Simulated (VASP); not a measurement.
# Al in VASP: a series of runs

The runs below take Al through relaxation of the atoms, with LDA.

Everything below comes from runs of VASP 6.6.1. Logs are shortened: lines on timing, memory, paths and dates and some standing lists are left out, and cuts for length are marked.

**1. The cell of the first run**

The cell holds a slab with vacuum, 17 atoms: a = 5.634 Å, b = 7.968 Å, c = 19.672 Å, α = 90.00°, β = 90.00°, γ = 90.00°.

**2. Relaxation of the atoms, LDA**

INCAR

```
  ALGO = Fast
  DIPOL = 0.5 0.5 0.324
  EDIFF = 1E-6
  EDIFFG = -0.025
  ENCUT = 520
  IBRION = 2
  IDIPOL = 3
  ISIF = 2
  ISMEAR = 0
  KPAR = 4
  LASPH = True
  LCHARG = False
  LDIPOL = True
  LREAL = Auto
  LWAVE = False
  NELM = 100
  NSW = 36
  PREC = Accurate
  SIGMA = 0.1
```

KPOINTS

```
k-points
0
Gamma
  5 4 1
```

POSCAR

```
Al
1.0
    5.6343731020      0.0000000000      0.0000000000
    0.0000000000      7.9682068563      0.0000000000
    0.0000000000      0.0000000000     19.6723116275
Al
17
Selective dynamics
Direct
    0.2500000000      0.2500000000      0.2033314679  F F F
    0.2500000000      0.7500000000      0.2033314679  F F F
    0.7500000000      0.2500000000      0.2033314679  F F F
    0.7500000000      0.7500000000      0.2033314679  F F F
    0.0000000000      0.0000000000      0.2749343025  F F F
    0.0000000000      0.5000000000      0.2749343025  F F F
    0.5000000000      0.0000000000      0.2749343025  F F F
    0.5000000000      0.5000000000      0.2749343025  F F F
    0.2500000000      0.2500000000      0.3484027381  F F F
    0.2500000000      0.7500000000      0.3484027381  F F F
    0.7500000000      0.2500000000      0.3484027381  F F F
    0.7500000000      0.7500000000      0.3484027381  F F F
    0.0000000000      0.0000000000      0.4154220298  F F F
    0.0000000000      0.5000000000      0.4154220298  F F F
    0.5000000000      0.0000000000      0.4154220298  F F F
    0.5000000000      0.5000000000      0.4154220298  F F F
    0.0833333333      0.0000000000      0.5453269944  F F T
```

Potentials or basis: VASP PAW LDA potentials, release 64 (Al).

The run is started by

```
> cat potpaw_LDA.64/Al/POTCAR > POTCAR
> mpirun -np 4 vasp_std > vasp.out
```

OUTCAR:

```text
EDIFF = 1E-6
   EDIFFG = -0.025
   ENCUT = 520
   IBRION = 2
   ISIF = 2
   ISMEAR = 0
   LASPH = True
   LREAL = Auto
   NELM = 100
   NSW = 36
   PREC = Accurate

 ion  position               nearest neighbor table
   1  0.250  0.250  0.203-   3 2.82   3 2.82   6 2.82   7 2.82   8 2.82   5 2.82   9 2.85
   2  0.250  0.750  0.203-   4 2.82   4 2.82   6 2.82   7 2.82   8 2.82   5 2.82  10 2.85
   3  0.750  0.250  0.203-   1 2.82   1 2.82   6 2.82   7 2.82   8 2.82   5 2.82  11 2.85
   4  0.750  0.750  0.203-   2 2.82   2 2.82   6 2.82   7 2.82   8 2.82   5 2.82  12 2.85
   5  0.000  0.000  0.275-  13 2.76   7 2.82   7 2.82   4 2.82   1 2.82   2 2.82   3 2.82  11 2.84
                            12 2.84   9 2.84  10 2.84
   6  0.000  0.500  0.275-  14 2.76   8 2.82   8 2.82   4 2.82   1 2.82   2 2.82   3 2.82  11 2.84
                            12 2.84   9 2.84  10 2.84
   7  0.500  0.000  0.275-  15 2.76   5 2.82   5 2.82   4 2.82   1 2.82   2 2.82   3 2.82  11 2.84
                            12 2.84   9 2.84  10 2.84
   8  0.500  0.500  0.275-  16 2.76   6 2.82   6 2.82   4 2.82   1 2.82   2 2.82   3 2.82  11 2.84
                            12 2.84   9 2.84  10 2.84
   9  0.250  0.250  0.348-  13 2.77  14 2.77  15 2.77  16 2.77  11 2.82  11 2.82   7 2.84   8 2.84
                             5 2.84   6 2.84   1 2.85
  10  0.250  0.750  0.348-  13 2.77  14 2.77  15 2.77  16 2.77  12 2.82  12 2.82   7 2.84   8 2.84
                             5 2.84   6 2.84   2 2.85
  11  0.750  0.250  0.348-  13 2.77  14 2.77  15 2.77  16 2.77   9 2.82   9 2.82   7 2.84   8 2.84
[... 5 lines left out ...]
  14  0.000  0.500  0.415-   6 2.76   9 2.77  10 2.77  11 2.77  12 2.77  16 2.82  16 2.82
  15  0.500  0.000  0.415-   7 2.76   9 2.77  10 2.77  11 2.77  12 2.77  13 2.82  13 2.82
  16  0.500  0.500  0.415-   8 2.76   9 2.77  10 2.77  11 2.77  12 2.77  14 2.82  14 2.82
  17  0.083  0.000  0.545-  13 2.60

  LATTYP: Found a simple orthorhombic cell.
 ALAT       =     5.6343731020
 B/A-ratio  =     1.4142135624
 C/A-ratio  =     3.4914818865

  Lattice vectors:

 A1 = (   5.6343731020,   0.0000000000,   0.0000000000)
 A2 = (   0.0000000000,   7.9682068563,   0.0000000000)
 A3 = (   0.0000000000,   0.0000000000,  19.6723116275)

Analysis of symmetry for initial positions (statically):
=====================================================================
 Subroutine PRICEL returns:
 Original cell was already a primitive cell.

 Routine SETGRP: Setting up the symmetry group for a
 simple orthorhombic supercell.

 Subroutine GETGRP returns: Found  2 space group operations
 (whereof  2 operations were pure point group operations)
 out of a pool of  8 trial point group operations.

The static configuration has the point symmetry C_1h.

Analysis of symmetry for dynamics (positions and initial velocities):
[... 159 lines left out ...]
     AMIX_MAG =   1.60;   BMIX_MAG =  1.00
  volume/ion in A,a.u.               =      51.95       350.60
  Fermi-wavevector in a.u.,A,eV,Ry     =   0.632768  1.195758  5.447706  0.400395
  Thomas-Fermi vector in A             =   1.696196
   LORBIT       =      0    0 simple, 1 ext, 2 COOP (PROOUT), +10 PAW based schemes
   GGA     = CA    functional components
   LHFCALC =     F    Hartree Fock is set to
   AEXX    =    0.0000 exact exchange contribution
   IVDW    =     0    specifies the selected vdW correction
   LEPSILON=     F    determine dielectric tensor
   LRPA    =     F    only Hartree local field effects (RPA)
 conjugate gradient relaxation of ions
 non-spin polarized calculation
 RMM-DIIS sequential band-by-band and
 Gauss-broadening in eV      SIGMA  =   0.10
  energy-cutoff  :      520.00
  volume of cell :      883.21
 maximum number of plane-waves:     23865
 NGX is ok and might be reduce to    42

 dipolmoment           0.000000      0.000000      0.022921 electrons x Angstroem

--------------------------------------- Ionic step        1  -------------------------------------------

 number of electron      51.0000001 magnetization

 Free energy of the ion-electron system (eV)
  ---------------------------------------------------
  ext. energy  EPLUGINS =         0.00000000
  ---------------------------------------------------
  free energy    TOTEN  =       -63.38942304 eV

  energy without entropy =      -63.33996896  energy(sigma->0) =      -63.36469600

------------------------ aborting loop because EDIFF is reached ----------------------------------------

  FORCE on cell =-STRESS in cart. coord.  units (eV):
  Direction    XX          YY          ZZ          XY          YZ          ZX
  --------------------------------------------------------------------------------------
  -------------------------------------------------------------------------------------
  Total      -11.2357448     -4.6892065     -0.9370114      0.0000000      0.0000000      0.9653292
  in kB      -20.3821903     -8.5064498     -1.6997844      0.0000000      0.0000000      1.7511544
  external PRESSURE =     -10.1961415 kB  Pullay stress =       0.0000000 kB
[... 89 lines left out ...]
--------------------------------------- Ionic step        3  -------------------------------------------

 number of electron      51.0000001 magnetization

 dipolmoment           0.000000      0.000000     -0.036664 electrons x Angstroem

 Free energy of the ion-electron system (eV)
  ---------------------------------------------------
  ext. energy  EPLUGINS =         0.00000000
  ---------------------------------------------------
  free energy    TOTEN  =       -63.39009147 eV

  energy without entropy =      -63.34031418  energy(sigma->0) =      -63.36520283

 E-fermi :  -0.2952     XC(G=0):  -4.5112

 val. band max:       -0.3047903159   @ k =   0.0000   0.2500   0.0000
 cond. band min:      -0.2761490141   @ k =   0.2000   0.5000   0.0000
 fundamental gap:      0.0286413018
 Fermi energy:        -0.2951541710

 k-point     1 :       0.0000    0.0000    0.0000
  band No.  band energies     occupation
      1     -10.7794      2.00000
      2      -8.5622      2.00000
      3      -8.4610      2.00000
      4      -8.2971      2.00000
      5      -6.2927      2.00000
      6      -6.2184      2.00000
[... 322 lines left out ...]
     33       1.3056      0.00000
     34       1.6355      0.00000

------------------------ aborting loop because EDIFF is reached ----------------------------------------

 vacuum level on the upper side and lower side of the slab       (xc-potential included)        -0.268        -0.086

  FORCE on cell =-STRESS in cart. coord.  units (eV):
  Direction    XX          YY          ZZ          XY          YZ          ZX
  --------------------------------------------------------------------------------------
  -------------------------------------------------------------------------------------
  Total      -11.2376557     -4.6862523     -0.7700759      0.0000000      0.0000000      1.0044620
  in kB      -20.3856568     -8.5010907     -1.3969553      0.0000000      0.0000000      1.8221431
  external PRESSURE =     -10.0945676 kB  Pullay stress =       0.0000000 kB
[... 32 lines left out ...]
  FREE ENERGIE OF THE ION-ELECTRON SYSTEM (eV)
  ---------------------------------------------------
  free  energy   TOTEN  =       -63.3900914737 eV

  energy  without entropy=      -63.3403141804  energy(sigma->0) =      -63.36520283

 reached required accuracy - stopping structural energy minimisation

 vacuum level on the upper side and lower side of the slab         3.650         3.836
```

OSZICAR:

```text
N       E                     dE             d eps       ncg     rms          rms(c)
DAV:   1     0.191540305715E+03    0.19154E+03   -0.14926E+04   612   0.104E+03
DAV:   2    -0.529762891635E+02   -0.24452E+03   -0.23661E+03   804   0.170E+02
DAV:   3    -0.673791203156E+02   -0.14403E+02   -0.13924E+02   792   0.421E+01
[... 32 lines left out ...]
RMM:   3    -0.633900908868E+02    0.69206E-04   -0.23508E-04   682   0.429E-02    0.131E-02
RMM:   4    -0.633900904663E+02    0.42055E-06   -0.32522E-05   617   0.194E-02    0.104E-02
RMM:   5    -0.633900930479E+02   -0.25816E-05   -0.12312E-05   528   0.942E-03    0.354E-03
RMM:   6    -0.633900912620E+02    0.17859E-05   -0.38319E-06   453   0.582E-03    0.910E-04
RMM:   7    -0.633900914737E+02   -0.21179E-06   -0.74944E-07   363   0.367E-03
   3 F= -.63390091E+02 E0= -.63365203E+02  d E =-.668436E-03
```

Run time: 6.2 min. Hardware: 4 MPI ranks of Oxide Virtual Turin-like, shared host; peak memory 0.68 GiB.

Results:

| Item | Value |
| --- | --- |
| Free energy | -63.3901 eV |
| Energy gained by relaxing | 0.0 meV/atom |
| Ionic steps | 3 |
| Band gap on the k mesh | zero (an odd number of electrons rules out a gap without spin polarisation) |

The path:
```tsv
step	energy change (eV)	largest force on free atoms (eV/Å)	pressure (GPa)
1	0.0000	0.0764	-1.02
2	-0.0003	0.0622	-1.02
3	-0.0007	0.0107	-1.01
```

Final structure:
```cif
data_structure
_symmetry_space_group_name_H-M 'P 1'
_symmetry_Int_Tables_number 1
_cell_length_a 5.6344
_cell_length_b 7.9682
_cell_length_c 19.6723
_cell_angle_alpha 90.000
_cell_angle_beta 90.000
_cell_angle_gamma 90.000
_cell_volume 883.21
loop_
_atom_site_label
_atom_site_type_symbol
_atom_site_fract_x
_atom_site_fract_y
_atom_site_fract_z
_atom_site_occupancy
Al1 Al 0.25000 0.25000 0.20333 1
Al2 Al 0.25000 0.75000 0.20333 1
Al3 Al 0.75000 0.25000 0.20333 1
Al4 Al 0.75000 0.75000 0.20333 1
Al5 Al 0.00000 0.00000 0.27493 1
Al6 Al 0.00000 0.50000 0.27493 1
Al7 Al 0.50000 0.00000 0.27493 1
Al8 Al 0.50000 0.50000 0.27493 1
Al9 Al 0.25000 0.25000 0.34840 1
Al10 Al 0.25000 0.75000 0.34840 1
Al11 Al 0.75000 0.25000 0.34840 1
Al12 Al 0.75000 0.75000 0.34840 1
Al13 Al 0.00000 0.00000 0.41542 1
Al14 Al 0.00000 0.50000 0.41542 1
Al15 Al 0.50000 0.00000 0.41542 1
Al16 Al 0.50000 0.50000 0.41542 1
Al17 Al 0.08333 0.00000 0.54458 1
```

Levels at points of the mesh, in eV from the Fermi level:
| k point | band 23 | band 24 | band 25 | band 26 | band 27 | band 28 | band 29 | band 30 |
| --- | --- | --- | --- | --- | --- | --- | --- | --- |
| (0.00, 0.00, 0.00) | -0.80 | -0.79 | -0.57 | -0.34 | -0.21 | 0.17 | 0.55 | 0.82 |
| (0.00, 0.50, 0.00) | -0.95 | -0.90 | -0.89 | -0.20 | 0.09 | 0.23 | 0.29 | 0.52 |

**3. Relaxation of the atoms, LDA**

INCAR

```
ALGO = Fast
DIPOL = 0.5 0.5 0.323
EDIFF = 1E-7
EDIFFG = -0.025
ENCUT = 520
IBRION = 2
IDIPOL = 3
ISIF = 2
ISMEAR = 0
KPAR = 4
LASPH = True
LCHARG = False
LDIPOL = True
LREAL = Auto
LWAVE = False
NELM = 60
NSW = 36
PREC = Accurate
SIGMA = 0.1
```

KPOINTS is that of step 2.

POSCAR, as its differences from that of step 2:

```diff
@@ -25,2 +25,2 @@
     0.5000000000      0.5000000000      0.4154220298  F F F
-    0.0833333333      0.0000000000      0.5453269944  F F T
+    0.2500000000      0.0625000000      0.5197286763  F F T
```

Potentials or basis: VASP PAW LDA potentials, release 64 (Al).

The run is started by

```
> cat potpaw_LDA.64/Al/POTCAR > POTCAR
> mpirun -np 4 vasp_std > vasp.out
```

Wall time 4.1 min (4 MPI ranks of Oxide Virtual Turin-like, shared host); peak memory 0.61 GiB.

The run converged. Its results:

```yaml
Free_energy: -63.8273 eV
Energy_gained_by_relaxing: 1.9 meV/atom
Ionic_steps: 4
Band_gap_on_the_k_mesh: zero (an odd number of electrons rules out a gap without spin polarisation)
```

The path:
```csv
step,energy change (eV),largest force on free atoms (eV/Å),pressure (GPa)
1,0.0000,0.5523,-0.82
2,-0.0129,0.4172,-0.85
3,-0.0314,0.0569,-0.92
4,-0.0318,0.0068,-0.94
```

Final structure:
```xyz
17
Lattice="5.6344 0.0000 0.0000 0.0000 7.9682 0.0000 0.0000 0.0000 19.6723" Properties=species:S:1:pos:R:3 pbc="T T T"
Al    1.4086    1.9921    4.0000
Al    1.4086    5.9762    4.0000
Al    4.2258    1.9921    4.0000
Al    4.2258    5.9762    4.0000
Al    0.0000    0.0000    5.4086
Al    0.0000    3.9841    5.4086
Al    2.8172    0.0000    5.4086
Al    2.8172    3.9841    5.4086
Al    1.4086    1.9921    6.8539
Al    1.4086    5.9762    6.8539
Al    4.2258    1.9921    6.8539
Al    4.2258    5.9762    6.8539
Al    0.0000    0.0000    8.1723
Al    0.0000    3.9841    8.1723
Al    2.8172    0.0000    8.1723
Al    2.8172    3.9841    8.1723
Al    1.4086    0.4980   10.3434
```

Levels at points of the mesh, in eV from the Fermi level:
```csv
k point,band 22,band 23,band 24,band 25,band 26,band 27,band 28,band 29
"(0.00, 0.00, 0.00)",-0.99,-0.95,-0.81,-0.54,-0.47,-0.18,0.17,0.59
"(0.00, 0.50, 0.00)",-0.96,-0.89,-0.89,-0.65,-0.57,0.11,0.29,0.30
```

The gap in the log of VASP goes by the Fermi energy; the results here count the filled bands.